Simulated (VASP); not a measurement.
# BP (R3m) in VASP: a series of runs, part 2 of 2

VASP 6.6.1. The steps go on from the part before.

### Step 4. Single point, PBEsol (strained cell)

INCAR

```
PREC = Accurate ; ENCUT = 500
EDIFF = 1E-6 ; ISMEAR = 0
SIGMA = 0.02 ; LREAL = False
LASPH = True ; NELM = 120
ALGO = Normal ; ISIF = 2
LWAVE = False ; LCHARG = False
GGA = PS ; NBANDS = 11
GGA_COMPAT = False
```

KPOINTS

```
Automatic mesh
0
Gamma
  9 9 9
```

POSCAR

```
BP
1.0
   -0.0181204507      2.2646154950      2.2646154950
    2.2646154950     -0.0181204507      2.2646154950
    2.2646154950      2.2646154950     -0.0181204507
B P
1 1
Direct
   -0.0003502408     -0.0003502408     -0.0003502408
    0.2503502408      0.2503502408      0.2503502408
```

Potentials or basis: VASP PAW PBE potentials, release 64 (B, P).

Launch:

```sh
> cat potpaw_PBE.64/B/POTCAR potpaw_PBE.64/P/POTCAR > POTCAR
> mpirun -np 1 vasp_std > vasp.out
```

OUTCAR:

```text
PREC = Accurate
   ENCUT = 500
   EDIFF = 1E-6
   ISMEAR = 0
   LREAL = False
   LASPH = True
   NELM = 120
   ISIF = 2
   GGA = PS

 ion  position               nearest neighbor table
   1  1.000  1.000  1.000-   2 1.96   2 1.97   2 1.97   2 1.97
   2  0.250  0.250  0.250-   1 1.96   1 1.97   1 1.97   1 1.97

  LATTYP: Found a trigonal (rhomboedric) cell.
 ALAT       =     3.2027012085
 COS(alpha) =     0.4919826931

  Lattice vectors:

 A1 = (  -0.0181204507,   2.2646154950,   2.2646154950)
 A2 = (   2.2646154950,  -0.0181204507,   2.2646154950)
 A3 = (   2.2646154950,   2.2646154950,  -0.0181204507)

Analysis of symmetry for initial positions (statically):
=====================================================================
 Subroutine PRICEL returns:
 Original cell was already a primitive cell.

 Routine SETGRP: Setting up the symmetry group for a
 trigonal (rhombohedral) supercell.

 Subroutine GETGRP returns: Found  6 space group operations
 (whereof  6 operations were pure point group operations)
 out of a pool of 12 trial point group operations.

The static configuration has the point symmetry C_3v.

Analysis of symmetry for dynamics (positions and initial velocities):
=====================================================================
 Subroutine PRICEL returns:
 Original cell was already a primitive cell.

 Routine SETGRP: Setting up the symmetry group for a
 trigonal (rhombohedral) supercell.

 Subroutine GETGRP returns: Found  6 space group operations
 (whereof  6 operations were pure point group operations)
 out of a pool of 12 trial point group operations.

The dynamic configuration has the point symmetry C_3v.

 Subroutine INISYM returns: Found  6 space group operations
 (whereof  6 operations are pure point group operations),
 and found     1 'primitive' translations

----------------------------------------------------------------------------------------

[... 119 lines left out ...]
   AEXX    =    0.0000 exact exchange contribution
   IVDW    =     0    specifies the selected vdW correction
   LEPSILON=     F    determine dielectric tensor
   LRPA    =     F    only Hartree local field effects (RPA)
 non-spin polarized calculation
 Gauss-broadening in eV      SIGMA  =   0.02
  energy-cutoff  :      500.00
  volume of cell :       23.51
 maximum number of plane-waves:       606
   NGX = 11   NGY = 11   NGZ = 11

 number of electron       8.0000000 magnetization

 Free energy of the ion-electron system (eV)
  ---------------------------------------------------
  ext. energy  EPLUGINS =         0.00000000
  ---------------------------------------------------
  free energy    TOTEN  =       -13.66676920 eV

  energy without entropy =      -13.66676920  energy(sigma->0) =      -13.66676920

 E-fermi :   7.5931     XC(G=0): -11.0200

 val. band max:        7.4006281181   @ k =   0.0000   0.0000   0.0000
 cond. band min:       8.4770120420   @ k =   0.4444   0.4444  -0.0000
 fundamental gap:      1.0763839239
 Fermi energy:         7.5931180856

 k-point     1 :       0.0000    0.0000    0.0000
  band No.  band energies     occupation
      1      -8.1103      2.00000
      2       7.2998      2.00000
      3       7.2998      2.00000
      4       7.4006      2.00000
      5      10.6163      0.00000
      6      10.6163      0.00000
      7      10.8045      0.00000
      8      14.5932      0.00000
      9      18.5377      0.00000
     10      19.4383      0.00000
     11      19.4383      0.00000
[... 309 lines left out ...]
 k-point    24 :       0.4444    0.4444   -0.0000
  band No.  band energies     occupation
      1      -3.7757      2.00000
      2      -0.6412      2.00000
      3       3.2138      2.00000
      4       3.3471      2.00000
      5       8.4770      0.00000
      6       9.1400      0.00000
      7      18.9472      0.00000
      8      19.0026      0.00000
      9      22.1982      0.00000
     10      23.7528      0.00000
     11      25.4289      0.00000

 [... further k-points ...]

------------------------ aborting loop because EDIFF is reached ----------------------------------------

  FORCE on cell =-STRESS in cart. coord.  units (eV):
  Direction    XX          YY          ZZ          XY          YZ          ZX
  --------------------------------------------------------------------------------------
  -------------------------------------------------------------------------------------
  Total       -0.4125554     -0.4125554     -0.4125554      0.2135453      0.2135453      0.2135453
  in kB      -28.1188797    -28.1188797    -28.1188797     14.5547869     14.5547869     14.5547869
  external PRESSURE =     -28.1188797 kB  Pullay stress =       0.0000000 kB

 VOLUME and BASIS-vectors are now :
 -----------------------------------------------------------------------------
  energy-cutoff  :      500.00
  volume of cell :       23.51
      direct lattice vectors                 reciprocal lattice vectors
    -0.018120451  2.264615495  2.264615495    -0.218155576  0.219915241  0.219915241
     2.264615495 -0.018120451  2.264615495     0.219915241 -0.218155576  0.219915241
     2.264615495  2.264615495 -0.018120451     0.219915241  0.219915241 -0.218155576

 POSITION                                       TOTAL-FORCE (eV/Angst)
 -----------------------------------------------------------------------------------
      4.50953      4.50953      4.50953        -0.000293     -0.000293     -0.000293
      1.12936      1.12936      1.12936         0.000293      0.000293      0.000293
 -----------------------------------------------------------------------------------
    total drift:                                0.000013      0.000013      0.000013

  FREE ENERGIE OF THE ION-ELECTRON SYSTEM (eV)
  ---------------------------------------------------
  free  energy   TOTEN  =       -13.6667691960 eV

  energy  without entropy=      -13.6667691960  energy(sigma->0) =      -13.66676920
```

Run time: 24 s. Hardware: 1 thread of Intel Xeon 8259CL, shared host; peak memory 0.15 GiB.

What came out:

| Item | Value |
| --- | --- |
| Free energy | -13.6668 eV |
| Pressure | -2.8 GPa |
| Band gap on the k mesh | 1.08 eV (least direct gap 3.22 eV) |

Caveat: the cell differs from its parent crystal (strained cell); the PAW data sets were made with another functional, which shifts forces and pressure a little.

### Step 5. Single point, PBEsol (strained cell)

INCAR

```
SYSTEM = BP
PREC = Accurate ; ENCUT = 500
EDIFF = 1E-6 ; ISMEAR = 0
SIGMA = 0.02 ; LREAL = .False.
LASPH = .True. ; NELM = 120
ALGO = Normal ; ISIF = 2
LWAVE = .False. ; LCHARG = .False.
GGA = PS ; NBANDS = 11
GGA_COMPAT = .False.
```

KPOINTS

```
Automatic mesh
0
Gamma
  9 9 9
  0 0 0
```

POSCAR

```
BP
1.0
   -0.0182284825      2.2645074632      2.2645074632
    2.2645074632     -0.0182284825      2.2645074632
    2.2645074632      2.2645074632     -0.0182284825
B P
1 1
Direct
   -0.0003502408     -0.0003502408     -0.0003502408
    0.2503502408      0.2503502408      0.2503502408
```

Potentials or basis: VASP PAW PBE potentials, release 64 (B, P).

Launch:

```sh
> cat potpaw_PBE.64/B/POTCAR potpaw_PBE.64/P/POTCAR > POTCAR
> mpirun -np 1 vasp_std > vasp.out
```

OUTCAR:

```text
SYSTEM = BP
   PREC = Accurate
   ENCUT = 500
   EDIFF = 1E-6
   ISMEAR = 0
   LREAL = .False.
   LASPH = .True.
   NELM = 120
   ISIF = 2
   GGA = PS

 ion  position               nearest neighbor table
   1  1.000  1.000  1.000-   2 1.96   2 1.97   2 1.97   2 1.97
   2  0.250  0.250  0.250-   1 1.96   1 1.97   1 1.97   1 1.97

  LATTYP: Found a trigonal (rhomboedric) cell.
 ALAT       =     3.2025490440
 COS(alpha) =     0.4919344165

  Lattice vectors:

 A1 = (  -0.0182284825,   2.2645074632,   2.2645074632)
 A2 = (   2.2645074632,  -0.0182284825,   2.2645074632)
 A3 = (   2.2645074632,   2.2645074632,  -0.0182284825)

Analysis of symmetry for initial positions (statically):
=====================================================================
 Subroutine PRICEL returns:
 Original cell was already a primitive cell.

 Routine SETGRP: Setting up the symmetry group for a
 trigonal (rhombohedral) supercell.

 Subroutine GETGRP returns: Found  6 space group operations
 (whereof  6 operations were pure point group operations)
 out of a pool of 12 trial point group operations.

The static configuration has the point symmetry C_3v.

Analysis of symmetry for dynamics (positions and initial velocities):
[... 163 lines left out ...]
 fundamental gap:      1.0760643692
 Fermi energy:         7.5941457797

 k-point     1 :       0.0000    0.0000    0.0000
  band No.  band energies     occupation
      1      -8.1101      2.00000
      2       7.3006      2.00000
      3       7.3006      2.00000
      4       7.4016      2.00000
      5      10.6167      0.00000
      6      10.6167      0.00000
      7      10.8064      0.00000
      8      14.5953      0.00000
      9      18.5391      0.00000
     10      19.4393      0.00000
     11      19.4393      0.00000
[... 309 lines left out ...]
 k-point    24 :       0.4444    0.4444    0.0000
  band No.  band energies     occupation
      1      -3.7752      2.00000
      2      -0.6407      2.00000
      3       3.2141      2.00000
      4       3.3480      2.00000
      5       8.4776      0.00000
      6       9.1409      0.00000
      7      18.9484      0.00000
      8      19.0042      0.00000
      9      22.2000      0.00000
     10      23.7542      0.00000
     11      25.4300      0.00000

 [... further k-points ...]
[... 5 lines left out ...]
  --------------------------------------------------------------------------------------
  -------------------------------------------------------------------------------------
  Total       -0.4108151     -0.4108151     -0.4108151      0.2149999      0.2149999      0.2149999
  in kB      -28.0022785    -28.0022785    -28.0022785     14.6549799     14.6549799     14.6549799
  external PRESSURE =     -28.0022785 kB  Pullay stress =       0.0000000 kB

 VOLUME and BASIS-vectors are now :
 -----------------------------------------------------------------------------
  energy-cutoff  :      500.00
  volume of cell :       23.51
      direct lattice vectors                 reciprocal lattice vectors
    -0.018228483  2.264507463  2.264507463    -0.218150267  0.219920550  0.219920550
     2.264507463 -0.018228483  2.264507463     0.219920550 -0.218150267  0.219920550
     2.264507463  2.264507463 -0.018228483     0.219920550  0.219920550 -0.218150267

 POSITION                                       TOTAL-FORCE (eV/Angst)
 -----------------------------------------------------------------------------------
      4.50921      4.50921      4.50921        -0.000689     -0.000689     -0.000689
      1.12928      1.12928      1.12928         0.000689      0.000689      0.000689
 -----------------------------------------------------------------------------------
    total drift:                                0.000014      0.000014      0.000014

  FREE ENERGIE OF THE ION-ELECTRON SYSTEM (eV)
  ---------------------------------------------------
  free  energy   TOTEN  =       -13.6667674531 eV

  energy  without entropy=      -13.6667674531  energy(sigma->0) =      -13.66676745
```

stdout:

```text
POSCAR found type information on POSCAR B P
 POSCAR found :  2 types and       2 ions
 scaLAPACK will be used
 -----------------------------------------------------------------------------
|                                                                             |
|                                                                             |
|     You enforced a specific xc type in the INCAR file but a different       |
|     I HOPE YOU KNOW WHAT YOU ARE DOING!                                     |
|                                                                             |
 -----------------------------------------------------------------------------

 LDA part: xc-table for (Slater+PW92), standard interpolation
 POSCAR, INCAR and KPOINTS ok, starting setup
 FFT: planning ... GRIDC
 FFT: planning ... GRID_SOFT
 FFT: planning ... GRID
 WAVECAR not read
 entering main loop
```

It took 24 s on 1 thread of Intel Xeon 8259CL, shared host; peak memory 0.14 GiB.

Results:

```yaml
Free_energy: -13.6668 eV
Pressure: -2.8 GPa
Band_gap_on_the_k_mesh: 1.08 eV (least direct gap 3.22 eV)
```

Caveat: the cell differs from its parent crystal (strained cell); the PAW data sets were made with another functional, which shifts forces and pressure a little.

### Step 6. The runs side by side

```tsv
cell	gap on the mesh (eV)	pressure (GPa)
a = 3.194 Å, angles 60.7°, 2 atoms, atomic positions A	1.04	-2.2
a = 3.217 Å, angles 60.2°, 2 atoms, atomic positions B	1.13	-3.9
a = 3.203 Å, angles 60.5°, 2 atoms, atomic positions C	1.08	-2.8
```

Alike in all rows: task single point; level PBEsol; potentials or basis VASP PAW PBE potentials, release 64 (B, P); no spin polarisation; k mesh 9 × 9 × 9; cutoff (eV) 500; smearing gaussian 0.02 eV.

Caveats: the PAW data sets were made with another functional, which shifts forces and pressure a little; the cell stands under tension (at least some runs).

Total energies depend on the potentials used, so only differences within one code and one set of settings carry meaning.
